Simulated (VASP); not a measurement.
Runs of VASP 6.6.1 on BAs. The cell holds a slab with vacuum, 2 atoms: a = 3.366 Å, b = 3.366 Å, c = 24.600 Å, α = 90.00°, β = 90.00°, γ = 120.00°. 

```csv
level,cutoff (eV),smearing,grid for exact exchange (PRECFOCK),share of exact exchange,screening parameter,gap on the mesh (eV)
r2SCAN,460,gaussian 0.5 eV,-,-,-,(a)
r2SCAN,460,gaussian 0.01 eV,-,-,-,0.97
HSE06,420,gaussian 0.01 eV,Normal,0.25,0.2079 1/Å,1.16
r2SCAN,460,gaussian 0.001 eV,-,-,-,0.97
r2SCAN+rVV10,460,gaussian 0.01 eV,-,-,-,0.97
```

Alike in all rows: task single point; potentials or basis VASP PAW PBE potentials, release 64 (B, As); no spin polarisation; cell as given; k mesh 6 × 6 × 1.

**Question.** Estimate the missing entries.

**Answer.** (a) 0.98.

Caveats: so wide a smearing shifts energies and pressures (at least some runs).

A k mesh can miss the band edges, and the runs leave out spin-orbit coupling on As.

Timing: 5 timed runs behind this (inputs of 2 atoms) took 79 s to 4.5 min of wall time each (median 83 s), on one MPI rank of Intel Xeon Platinum 8375C (Ice Lake). The hosts were shared, so the times are rough.
